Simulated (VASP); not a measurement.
Si3C: single point with PBE

The system is Si3C.

```
Si C
1.0
     2.74565    0.00000    0.00000
     0.00000    2.74565    0.00000
     0.00000    0.00000    6.16589
Si C
3 1
Direct
  0.00000 0.00000 0.00000
  0.50000 0.50000 0.30798
  0.50000 0.50000 0.69202
  0.00000 0.00000 0.50000
```

- Program: VASP 6.6.1
- Task: single point
- Functional: PBE
- Potentials or basis: VASP PAW PBE potentials, release 64 (Si, C)
- Cutoff: 520 eV
- k mesh: 16 × 16 × 8
- Occupations: gaussian, width 0.1 eV
- Spin: no spin polarisation

* Pressure: 0.0 GPa
* Band gap on the k mesh: zero (bands 8 and 9 overlap by 6.02 eV)

Stress tensor (GPa, compression positive):
```
 0.04  0.00  0.00
 0.00  0.04  0.00
 0.00  0.00 -0.04
```

Levels at points of the mesh, in eV from the Fermi level:
```tsv
k point	band 4	band 5	band 6	band 7	band 8	band 9	band 10	band 11	band 12	band 13
(0.00, 0.00, 0.00)	-2.53	-1.36	-1.36	-0.72	1.67	4.05	4.38	4.38	5.83	5.83
(0.50, 0.00, 0.00)	-7.30	-7.28	-6.63	0.63	0.65	3.32	3.50	3.81	5.84	6.05
(0.50, 0.50, 0.00)	-6.27	-3.40	-3.40	-3.36	-3.33	-2.35	-2.35	-2.02	-1.65	3.48
(0.00, 0.00, 0.50)	-7.45	-1.33	-1.33	1.42	3.43	3.60	3.60	4.98	5.00	7.18
(0.50, 0.00, 0.50)	-8.92	-3.93	-3.29	-3.26	-1.63	0.64	5.86	6.34	6.59	6.76
(0.50, 0.50, 0.50)	-6.03	-4.78	-4.78	-4.78	-3.72	-0.59	1.11	1.19	1.19	1.21
```

It took 42 s on 1 thread of Intel(R) Xeon(R) 6975P-C (Granite Rapids), on a shared host, peak memory 0.25 GiB.
